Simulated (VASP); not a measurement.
Here is a VASP 6.6.1 calculation.

The input INCAR:

```
PREC = Accurate
ENCUT = 600
EDIFF = 1E-6
ISMEAR = 0
SIGMA = 0.05
LREAL = F
LASPH = T
NELM = 120
ALGO = Normal
ISIF = 2
LWAVE = F
LCHARG = T
LELF = T
LVHAR = T
NBANDS = 22
GGA_COMPAT = F
```

Contents of KPOINTS:

```
regular mesh
0
Gamma
  5 5 5
```

Contents of POSCAR:

```
Re
1.0
    3.8620139062      0.0000000000      0.0000000000
    0.0000000000      3.8620139062      0.0000000000
    0.0000000000      0.0000000000      3.8620139062
Re
4
Direct
    0.0000000000      0.0000000000      0.0000000000
    0.0000000000      0.5000000000      0.5000000000
    0.5000000000      0.0000000000      0.5000000000
    0.5000000000      0.5000000000      0.0000000000
```

Potentials or basis: VASP PAW LDA potentials, release 64 (Re).

Launch:

```bash
$ cat potpaw_LDA.64/Re/POTCAR > POTCAR
$ mpirun -np 1 vasp_std > vasp.out
```

Q: Predict the band gap on the k mesh.

A: Zero (bands 14 and 15 overlap by 3.95 eV).

Q: Predict the pressure.

A: 1.6 GPa.

Caveat: spin-orbit coupling is left out, which moves the levels of the heavy elements.

Time and hardware: the LDA single point behind this (4 atoms in its input) took 9.9 s (wall time) on one MPI rank of Intel Xeon 8481C. The host was shared with other jobs, which can slow a run.
